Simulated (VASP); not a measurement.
# BiTe2O (P4/mmm) in VASP: single point with PBE

Aim: the single point of BiTe2O with PBE.

All numbers are computed with VASP 6.6.1; they aren't measurements. Logs are shortened: lines on timing, memory, paths and dates and some standing lists are left out, and cuts for length are marked.

### 1 The cell of the first run

The structure is tetragonal, space group P4/mmm (No. 123). The conventional cell has a = 6.131 Å, b = 6.131 Å, c = 4.125 Å, α = 90.00°, β = 90.00°, γ = 90.00°. Bi (site symmetry 4/mmm) has 2 O at 2.06 Å within 2.7 Å. Within 4.4 Å of Te (site symmetry mmm) lie 2 Bi at 3.07 Å and 4 O at 3.69 Å and 6 Te at 4.12 to 4.34 Å. O (site symmetry 4/mmm) has 2 Bi at 2.06 Å within 2.7 Å.

The cell was generated, and may not be a known phase.

### 2 Single point, PBE

The input, INCAR:

```
SYSTEM = BiTe2O
PREC = Accurate
ENCUT = 600
EDIFF = 1E-6
ISMEAR = 0
SIGMA = 0.2
LREAL = .FALSE.
LASPH = .TRUE.
NELM = 120
ALGO = Normal
ISIF = 2
LWAVE = .FALSE.
LCHARG = .FALSE.
GGA = PE
NBANDS = 24
GGA_COMPAT = .FALSE.
```

The input, KPOINTS:

```
Automatic mesh
0
G
  4 4 4
  0 0 0
```

The input, POSCAR:

```
BiTe2O
1.0
    6.1306783898      0.0000000000      0.0000000000
    0.0000000000      6.1306783898      0.0000000000
    0.0000000000      0.0000000000      4.1245258218
Bi Te O
1 2 1
Direct
    0.0000000000      0.0000000000      0.0000000000
    0.5000000000      0.0000000000      0.0000000000
    0.0000000000      0.5000000000      0.0000000000
    0.0000000000      0.0000000000      0.5000000000
```

Potentials or basis: VASP PAW PBE potentials, release 64 (Bi_d, Te, O).

Run with:

```bash
> cat potpaw_PBE.64/Bi_d/POTCAR potpaw_PBE.64/Te/POTCAR potpaw_PBE.64/O/POTCAR > POTCAR
> mpirun -np 1 vasp_std > vasp.out
```

OUTCAR:

```text
SYSTEM = BiTe2O
   PREC = Accurate
   ENCUT = 600
   EDIFF = 1E-6
   ISMEAR = 0
   LREAL = .FALSE.
   LASPH = .TRUE.
   NELM = 120
   ISIF = 2
   GGA = PE

 ion  position               nearest neighbor table
   1  0.000  0.000  0.000-   4 2.06   4 2.06   2 3.07   3 3.07   3 3.07   2 3.07
   2  0.500  0.000  0.000-   1 3.07   1 3.07
   3  0.000  0.500  0.000-   1 3.07   1 3.07
   4  0.000  0.000  0.500-   1 2.06   1 2.06

  LATTYP: Found a simple tetragonal cell.
 ALAT       =     6.1306783898
 C/A-ratio  =     0.6727682582

  Lattice vectors:

 A1 = (   6.1306783898,   0.0000000000,   0.0000000000)
 A2 = (   0.0000000000,   6.1306783898,   0.0000000000)
 A3 = (   0.0000000000,   0.0000000000,   4.1245258218)

Analysis of symmetry for initial positions (statically):
=====================================================================
 Subroutine PRICEL returns:
 Original cell was already a primitive cell.

 Routine SETGRP: Setting up the symmetry group for a
 simple tetragonal supercell.

 Subroutine GETGRP returns: Found 16 space group operations
 (whereof 16 operations were pure point group operations)
 out of a pool of 16 trial point group operations.

The static configuration has the point symmetry D_4h.

Analysis of symmetry for dynamics (positions and initial velocities):
=====================================================================
 Subroutine PRICEL returns:
 Original cell was already a primitive cell.

 Routine SETGRP: Setting up the symmetry group for a
 simple tetragonal supercell.

 Subroutine GETGRP returns: Found 16 space group operations
 (whereof 16 operations were pure point group operations)
 out of a pool of 16 trial point group operations.

The dynamic configuration has the point symmetry D_4h.

 Subroutine INISYM returns: Found 16 space group operations
 (whereof 16 operations are pure point group operations),
 and found     1 'primitive' translations

----------------------------------------------------------------------------------------

                                     Primitive cell

  volume of cell :     155.0212

  direct lattice vectors                    reciprocal lattice vectors
     6.130678390  0.000000000  0.000000000     0.163114086  0.000000000  0.000000000
     0.000000000  6.130678390  0.000000000     0.000000000  0.163114086  0.000000000
     0.000000000  0.000000000  4.124525822     0.000000000  0.000000000  0.242452113

  length of vectors
     6.130678390  6.130678390  4.124525822     0.163114086  0.163114086  0.242452113

  position of ions in fractional coordinates (direct lattice)
     0.000000000  0.000000000  0.000000000
     0.500000000  0.000000000  0.000000000
     0.000000000  0.500000000  0.000000000
     0.000000000  0.000000000  0.500000000

  ion indices of the primitive-cell ions
   primitive index   ion index
                 1           1
                 2           2
                 3           3
                 4           4

----------------------------------------------------------------------------------------

 KPOINTS: Automatic mesh

Automatic generation of k-mesh.
 Grid dimensions read from file:
 generate k-points for:    4    4    4

 Generating k-lattice:

  Cartesian coordinates                     Fractional coordinates (reciprocal lattice)
     0.040778521  0.000000000  0.000000000     0.250000000  0.000000000  0.000000000
     0.000000000  0.040778521  0.000000000     0.000000000  0.250000000  0.000000000
     0.000000000  0.000000000  0.060613028     0.000000000  0.000000000  0.250000000

  Length of vectors
     0.040778521  0.040778521  0.060613028

  Shift w.r.t. Gamma in fractional coordinates (k-lattice)
     0.000000000  0.000000000  0.000000000

 Subroutine IBZKPT returns following result:
 ===========================================

 Found     18 irreducible k-points:

 Following reciprocal coordinates:
            Coordinates               Weight
  0.000000  0.000000  0.000000      1.000000
  0.250000  0.000000  0.000000      4.000000
  0.500000  0.000000  0.000000      2.000000
  0.250000  0.250000  0.000000      4.000000
  0.500000  0.250000  0.000000      4.000000
  0.500000  0.500000  0.000000      1.000000
[... 10 lines left out ...]
  0.500000  0.250000  0.500000      4.000000
  0.500000  0.500000  0.500000      1.000000
   k-points           NKPTS =     18   k-points in BZ     NKDIM =     18   number of bands    NBANDS=     24
   number of dos      NEDOS =    301   number of ions     NIONS =      4
   total plane-waves  NPLWV =  90000
   dimension x,y,z NGX =    50 NGY =   50 NGZ =   36
   dimension x,y,z NGXF=   100 NGYF=  100 NGZF=   72
   ions per type =               1   2   1
   NGX,Y,Z   is equivalent  to a cutoff of  13.56, 13.56, 14.51 a.u.
   NGXF,Y,Z  is equivalent  to a cutoff of  27.12, 27.12, 29.02 a.u.
 SYSTEM =  BiTe2O
   PREC   = accura    normal or accurate (medium, high low for compatibility)
   ISTART =      0    job   : 0-new  1-cont  2-samecut
   ICHARG =      2    charge: 1-file 2-atom 10-const
   ISPIN  =      1    spin polarized calculation?
   LNONCOLLINEAR =      F non collinear calculations
   LSORBIT =      F    spin-orbit coupling
   LASPH  =      T    aspherical Exc in radial PAW
   ENCUT  =  600.0 eV  44.10 Ry    6.64 a.u.  12.24 12.24  8.24*2*pi/ulx,y,z
   NELM   =    120;   NELMIN=  2; NELMDL= -5     # of ELM steps
   EDIFF  = 0.1E-05   stopping-criterion for ELM
   LREAL  =      F    real-space projection
   EDIFFG = 0.1E-04   stopping-criterion for IOM
   NSW    =      0    number of steps for IOM
   IBRION =     -1    ionic relax: 0-MD 1-quasi-New 2-CG
   NFREE  =      0    steps in history (QN), initial steepest desc. (CG)
   ISIF   =      2    stress and relaxation
   ISYM   =      2    0-nonsym 1-usesym 2-fastsym
   POTIM  = 0.5000    time-step for ionic-motion
   TEBEG  =    0.0;   TEEND  =   0.0 temperature during run
   PSTRESS=    0.0 pullay stress
   NELECT =      33.0000    total number of electrons
   NUPDOWN=      -1.0000    fix difference up-down
   EMIN   =  10.00;   EMAX   =-10.00  energy-range for DOS
   EFERMI =   0.00;   METHOD = LEGACY
   ISMEAR =     0;   SIGMA  =   0.20  broadening in eV -4-tet -1-fermi 0-gaus
   EFERMI_NEDOS =   21; number of points for ismear=-14 and -15
   IALGO  =     38    algorithm
   IMIX   =      4    mixing-type and parameters
     AMIX     =   0.40;   BMIX     =  1.00
     AMIX_MAG =   1.60;   BMIX_MAG =  1.00
  volume/ion in A,a.u.               =      38.76       261.53
  Fermi-wavevector in a.u.,A,eV,Ry     =   0.977498  1.847203 13.000393  0.955502
  Thomas-Fermi vector in A             =   2.108200
   LORBIT       =      0    0 simple, 1 ext, 2 COOP (PROOUT), +10 PAW based schemes
   GGA     = PE    functional components
   LHFCALC =     F    Hartree Fock is set to
   AEXX    =    0.0000 exact exchange contribution
   IVDW    =     0    specifies the selected vdW correction
   LEPSILON=     F    determine dielectric tensor
   LRPA    =     F    only Hartree local field effects (RPA)
 non-spin polarized calculation
 Gauss-broadening in eV      SIGMA  =   0.20
  energy-cutoff  :      600.00
  volume of cell :      155.02
 maximum number of plane-waves:      5202
 NGX is ok and might be reduce to    50
   NGX = 25   NGY = 25   NGZ = 17

 number of electron      32.9999988 magnetization

 Free energy of the ion-electron system (eV)
  ---------------------------------------------------
  ext. energy  EPLUGINS =         0.00000000
  ---------------------------------------------------
  free energy    TOTEN  =       -14.10420570 eV

  energy without entropy =      -14.02423016  energy(sigma->0) =      -14.06421793

 E-fermi :   1.7502     XC(G=0):  -7.5895

 val. band max:        1.7363137654   @ k =   0.0000   0.0000   0.5000
 cond. band min:       1.7509280737   @ k =   0.5000   0.2500   0.0000
 fundamental gap:      0.0146143083
 Fermi energy:         1.7501877056

 k-point     1 :       0.0000    0.0000    0.0000
  band No.  band energies     occupation
      1     -21.4346      2.00000
      2     -21.0594      2.00000
      3     -21.0244      2.00000
      4     -20.8641      2.00000
      5     -20.8641      2.00000
      6     -15.4407      2.00000
[... 16 lines left out ...]
     23       8.3326      0.00000
     24       9.4867      0.00000

 k-point     2 :       0.2500    0.0000    0.0000
  band No.  band energies     occupation
      1     -21.4346      2.00000
      2     -21.0592      2.00000
      3     -21.0245      2.00000
      4     -20.8642      2.00000
      5     -20.8641      2.00000
      6     -15.4360      2.00000
[... 16 lines left out ...]
     23       8.5932      0.00000
     24       9.3031      0.00000

 k-point     3 :       0.5000    0.0000    0.0000
  band No.  band energies     occupation
      1     -21.4346      2.00000
      2     -21.0589      2.00000
      3     -21.0246      2.00000
      4     -20.8644      2.00000
      5     -20.8641      2.00000
      6     -15.4311      2.00000
[... 16 lines left out ...]
     23       9.1731      0.00000
     24       9.3599      0.00000

 k-point     4 :       0.2500    0.2500    0.0000
  band No.  band energies     occupation
      1     -21.4346      2.00000
      2     -21.0589      2.00000
      3     -21.0246      2.00000
      4     -20.8642      2.00000
      5     -20.8642      2.00000
      6     -15.4312      2.00000
[... 16 lines left out ...]
     23       9.0520      0.00000
     24       9.1108      0.00000

 k-point     5 :       0.5000    0.2500    0.0000
  band No.  band energies     occupation
      1     -21.4346      2.00000
      2     -21.0587      2.00000
      3     -21.0248      2.00000
      4     -20.8644      2.00000
      5     -20.8642      2.00000
      6     -15.4264      2.00000
[... 16 lines left out ...]
     23       9.0234      0.00000
     24       9.3422      0.00000

 k-point     6 :       0.5000    0.5000    0.0000
  band No.  band energies     occupation
      1     -21.4346      2.00000
      2     -21.0585      2.00000
      3     -21.0249      2.00000
      4     -20.8644      2.00000
      5     -20.8644      2.00000
      6     -15.4217      2.00000
[... 16 lines left out ...]
     23       8.7359      0.00000
     24       9.6317      0.00000
[... 217 lines left out ...]
 k-point    15 :       0.5000    0.0000    0.5000
  band No.  band energies     occupation
      1     -21.0607      2.00000
      2     -21.0583      2.00000
      3     -21.0241      2.00000
      4     -20.8826      2.00000
      5     -20.8823      2.00000
      6     -15.6915      2.00000
[... 16 lines left out ...]
     23       8.4591      0.00000
     24       8.8928      0.00000

 k-point    16 :       0.2500    0.2500    0.5000
  band No.  band energies     occupation
      1     -21.0607      2.00000
      2     -21.0583      2.00000
      3     -21.0241      2.00000
      4     -20.8825      2.00000
      5     -20.8824      2.00000
      6     -15.6915      2.00000
[... 16 lines left out ...]
     23       8.6054      0.00000
     24       8.8206      0.00000

 k-point    17 :       0.5000    0.2500    0.5000
  band No.  band energies     occupation
      1     -21.0606      2.00000
      2     -21.0581      2.00000
      3     -21.0242      2.00000
      4     -20.8826      2.00000
      5     -20.8824      2.00000
      6     -15.6912      2.00000
[... 16 lines left out ...]
     23       9.4164      0.00000
     24       9.4848      0.00000

 k-point    18 :       0.5000    0.5000    0.5000
  band No.  band energies     occupation
      1     -21.0605      2.00000
      2     -21.0579      2.00000
      3     -21.0243      2.00000
      4     -20.8826      2.00000
      5     -20.8826      2.00000
      6     -15.6909      2.00000
[... 16 lines left out ...]
     23       9.7385      0.00000
     24       9.7385      0.00000

------------------------ aborting loop because EDIFF is reached ----------------------------------------

  FORCE on cell =-STRESS in cart. coord.  units (eV):
  Direction    XX          YY          ZZ          XY          YZ          ZX
  --------------------------------------------------------------------------------------
  -------------------------------------------------------------------------------------
  Total        0.4543511      0.4543511      0.2966805      0.0000000      0.0000000     -0.0000000
  in kB        4.6958164      4.6958164      3.0662567      0.0000000      0.0000000     -0.0000000
  external PRESSURE =       4.1526298 kB  Pullay stress =       0.0000000 kB

 VOLUME and BASIS-vectors are now :
 -----------------------------------------------------------------------------
  energy-cutoff  :      600.00
  volume of cell :      155.02
      direct lattice vectors                 reciprocal lattice vectors
     6.130678390  0.000000000  0.000000000     0.163114086  0.000000000  0.000000000
     0.000000000  6.130678390  0.000000000     0.000000000  0.163114086  0.000000000
     0.000000000  0.000000000  4.124525822     0.000000000  0.000000000  0.242452113

 POSITION                                       TOTAL-FORCE (eV/Angst)
 -----------------------------------------------------------------------------------
      0.00000      0.00000      0.00000         0.000000      0.000000      0.000000
      3.06534      0.00000      0.00000         0.000000      0.000000      0.000000
      0.00000      3.06534      0.00000         0.000000      0.000000      0.000000
      0.00000      0.00000      2.06226         0.000000      0.000000      0.000000
 -----------------------------------------------------------------------------------
    total drift:                               -0.000000      0.000000     -0.000000

  FREE ENERGIE OF THE ION-ELECTRON SYSTEM (eV)
  ---------------------------------------------------
  free  energy   TOTEN  =       -14.1042057002 eV

  energy  without entropy=      -14.0242301622  energy(sigma->0) =      -14.06421793
```

Wall time 2.1 min (1 thread of Intel Xeon 8481C, shared host); peak memory 0.33 GiB.

Results:

```
Free energy            : -14.1042 eV
Pressure               : 0.4 GPa
Band gap on the k mesh : zero (an odd number of electrons rules out a gap without spin polarisation)
```

Stress tensor (GPa, compression positive):
```
0.47 0.00 0.00
0.00 0.47 0.00
0.00 0.00 0.31
```

Levels at points of the mesh, in eV from the Fermi level:
```
           k point  band 14  band 15  band 16  band 17  band 18  band 19
(0.00, 0.00, 0.00)    -1.06    -0.27    -0.27     0.50     0.89     4.71
(0.50, 0.00, 0.00)    -0.81    -0.79    -0.20     0.66     0.69     2.41
(0.50, 0.50, 0.00)    -0.64     0.25     0.42     0.67     0.67     2.11
(0.00, 0.00, 0.50)    -1.86    -1.15    -0.01    -0.01     0.63     5.48
(0.50, 0.00, 0.50)    -1.01    -0.73    -0.68    -0.40     1.45     1.62
(0.50, 0.50, 0.50)    -0.67    -0.67    -0.37     0.70     0.88     0.88
```

Caveat: the k points lie up to 0.38 Å⁻¹ apart, too coarse for converged energies and pressures of a metal; spin-orbit coupling is left out, which moves the levels of the heavy elements; an odd number of electrons without spin polarisation forces a metal; a magnetic or distorted state may lie lower.
